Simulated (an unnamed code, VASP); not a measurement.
## MnO2: VASP beside the unnamed code

Contents of INCAR:

```
SYSTEM = MnO2
PREC     = Accurate       ! precision mode
ENCUT    = 520            ! plane-wave cutoff, eV
EDIFF    = 1E-8           ! SCF threshold, eV
ISMEAR   = -1             ! smearing method
SIGMA    = 0.05           ! smearing width, eV
LREAL    = .FALSE.        ! projectors in reciprocal space
LASPH    = .TRUE.         ! aspherical terms in the spheres
NELM     = 150            ! most SCF steps
ALGO     = Normal         ! electronic algorithm
ISIF     = 2              ! what is computed and relaxed
LWAVE    = .FALSE.        ! write WAVECAR
LCHARG   = .FALSE.        ! write CHGCAR
ISPIN    = 2              ! spin polarisation
MAGMOM   = 3 -3 0 0 0 0   ! initial moments
LORBIT   = 11             ! projections on sites
LMAXMIX  = 4              ! l up to which the mixer works
LDAU     = .TRUE.         ! DFT+U
LDAUTYPE = 2            
LDAUL    = 2 -1           ! shell
LDAUU    = 3.9 0          ! U, eV
LDAUJ    = 0 0          
LDAUPRINT= 1            
GGA      = PE             ! functional
LEFG     = .TRUE.       
NBANDS   = 38             ! bands
KPAR     = 4
```

KPOINTS

```
Automatic mesh
0
G
  8 8 11
  0 0 0
```

POSCAR

```
MnO2
1.0
    4.3960000000      0.0000000000      0.0000000000
    0.0000000000      4.3960000000      0.0000000000
    0.0000000000      0.0000000000      2.8710000000
Mn O
2 4
Direct
    0.0000000000      0.0000000000      0.0000000000
    0.5000000000      0.5000000000      0.5000000000
    0.3049923011      0.3049923011      0.0000000000
    0.1950076989      0.8049923011      0.5000000000
    0.6950076989      0.6950076989      0.0000000000
    0.8049923011      0.1950076989      0.5000000000
```

Input for the unnamed code:

```yaml
crystal:
  lattice:
    - [4.396, 0.0, 0.0]
    - [0.0, 4.396, 0.0]
    - [0.0, 0.0, 2.871]
  atoms:
    - { symbol: Mn, position: [0.0, 0.0, 0.0], spin: 3.0 }
    - { symbol: Mn, position: [0.5, 0.5, 0.5], spin: -3.0 }
    - { symbol: O, position: [0.3049923011, 0.3049923011, 0.0] }
    - { symbol: O, position: [0.1950076989, 0.8049923011, 0.5] }
    - { symbol: O, position: [0.6950076989, 0.6950076989, 0.0] }
    - { symbol: O, position: [0.8049923011, 0.1950076989, 0.5] }
magnetization:
  spin_polarized: true
kpoints:
  mp_grid: { grid: [8, 8, 11] }
scf:
  occupations: { method: fermi_dirac, width: 0.05 }
hamiltonian:
  xc: pbe
  pseudopotentials: { kind: paw }
  hubbard: [{ species: Mn, l: d, u_eff: 3.9 }]
output:
  forces: true
  stress: true
  populations: true
  efg:
    quadrupole_moments_barn: { Mn: 0.33, O: -0.02558 }
    contact_densities: true
```

Alike in both runs: task electric field gradients; functional PBE; k mesh 8 × 8 × 11; occupations fermi-dirac, width 0.05 eV; collinear spin; Hubbard terms Mn d U = 3.9 eV.

|  | VASP | unnamed code |
| --- | --- | --- |
| version | VASP 6.6.1 | unnamed code |
| potentials or method | VASP PAW PBE potentials, release 64 (Mn_pv, O) | plane-wave PAW, scalar-relativistic |
| plane-wave cutoff (eV) | 520 | 420 |
| valence electrons in the cell | 50 | 54 |

```tsv
	VASP	unnamed code	unnamed code less VASP
pressure (GPa)	10.7	9.1	-1.62
traceless stress, the component that is largest in VASP (GPa)	3.03	3.17	+0.139
rms of the force components (eV/Å)	0.051	0.035	-0.0158
net moment per atom (μB)	0.00	0.00	0.000
size of the moment on the site where the two differ most (μB)	2.92	2.55	-0.368
size of Vzz on the site where it differs most (V/Å²)	13.8	9.6	-4.17
```

Site moments also hang on the region over which each program counts them. The programs project onto different local orbitals, so the same U acts differently, and such runs can settle in different states. Atom by atom the forces differ by 0.016 eV/Å (rms over components). VASP's potentials hold 50 valence electrons a cell and the unnamed code's 54, so a difference there can come from the potentials and not from the codes.

How long it took:

|  | VASP | unnamed code |
| --- | --- | --- |
| wall time | not given | 72 s |
| run on | 4 cores (one MPI rank each) | 1 thread |
| processor | virtual AMD Turin | Arm Neoverse V2 |
| launch command | `mpirun -np 4 vasp_std > vasp.out` | `dft run input.yaml --threads 1 --pin off --max-ram 3072MiB --backend cpu --events-out ev --progress --plain --runs-dir out` |

Each run was timed once on a shared host, so it is rough. A run may also have computed things that aren't shown. The unnamed code was a development build.
